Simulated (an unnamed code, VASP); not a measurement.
One calculation of Si3N4, two programs

```xyz
14
Lattice="0.0000 4.0081 4.0081 4.0081 0.0000 4.0081 4.0081 4.0081 0.0000" Properties=species:S:1:pos:R:3 pbc="T T T"
Si    3.0061    3.0061    1.0020
Si    3.0061    1.0020    3.0061
Si    1.0020    3.0061    3.0061
Si    1.0020    1.0020    1.0020
Si    6.0122    6.0122    6.0122
Si    4.0081    4.0081    4.0081
N     2.9417    2.9417    2.9417
N     7.0786    4.9457    4.9457
N     4.9457    4.9457    7.0786
N     4.9457    7.0786    4.9457
N     5.0746    5.0746    2.9417
N     5.0746    2.9417    5.0746
N     7.0786    7.0786    7.0786
N     2.9417    5.0746    5.0746
```

Alike in both runs: functional PBE; k mesh 8 × 8 × 8; occupations gaussian, width 0.02 eV; no spin polarisation.

The unnamed code relaxed the structure, and its values are those at the end. VASP's run is a single point on that final structure, the one shown.

|  | VASP | unnamed code |
| --- | --- | --- |
| version | VASP 6.6.1 | unnamed code |
| potentials or method | VASP PAW PBE potentials, release 64 (Si, N) | scalar-relativistic, plane waves, PAW |
| plane-wave cutoff (eV) | 600 | 420 |
| valence electrons in the cell | 64 | 64 |

VASP gave:

- gap on the k mesh at the Fermi level (eV): 3.01
- least direct gap on the mesh (eV): 3.07
- pressure (GPa): -21.3

Which values does the unnamed code return?

gap on the k mesh at the Fermi level (eV): 3.02; least direct gap on the mesh (eV): 3.08; pressure (GPa): -21.0.

The unnamed code's warnings: stress scf threshold loose.

Cost of the runs:

|  | unnamed code | VASP |
| --- | --- | --- |
| wall time | 8.6 s | not given |
| run on | 4 threads | 1 core |
| processor | Intel Xeon Platinum 8259CL (Skylake/Cascade Lake) | virtual AMD Turin |
| launch command | `dft run input.yaml --threads 4 --pin off --max-ram 10240MiB --backend cpu --events-out ev --progress --plain --runs-dir out` | `mpirun -np 1 vasp_std > vasp.out` |

Each run was timed once on a host shared with other jobs, which can slow it. The unnamed code's time covers its whole relaxation, of 3 steps. The unnamed code was a development build. These times show the scale of the cost.
